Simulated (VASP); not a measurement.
SnO, 4 atoms in the cell. The structure is tetragonal, space group P4/nmm (No. 129). Conventional cell: a = 4.073 Å, b = 4.073 Å, c = 4.459 Å, α = 90.00°, β = 90.00°, γ = 90.00°. Sn (site symmetry 4mm) has 4 O at 2.31 Å within 3.1 Å. O (site symmetry -4m2) has 4 Sn at 2.31 Å and 4 O at 2.88 Å within 3.1 Å. 

- Program: VASP 6.6.1
- Task: single point
- Functional: LDA
- Potentials or basis: VASP PAW LDA potentials, release 64 (Sn_d, O)
- Cutoff: 520 eV
- k mesh: 12 × 12 × 10
- Occupations: gaussian, width 0.15 eV
- Spin: no spin polarisation
- Dipole correction: no
- Further INCAR settings: ALGO = Normal; EDIFF = 1e-06; NBANDS = 28

Potentials or basis: VASP PAW LDA potentials, release 64 (Sn_d, O).

Launch:

```console
$ cat potpaw_LDA.64/Sn_d/POTCAR potpaw_LDA.64/O/POTCAR > POTCAR
$ mpirun -np 1 vasp_std > vasp.out
```

Hardware: 1 thread of Intel(R) Xeon(R) Platinum 8488C (Sapphire Rapids), on a shared host.

Problem. Estimate the wall time of this run.

Solution. It took 4 min on 1 thread of Intel(R) Xeon(R) Platinum 8488C (Sapphire Rapids), with other jobs on the host, peak memory 0.36 GiB. Counts: scf iterations 14, k points 168.
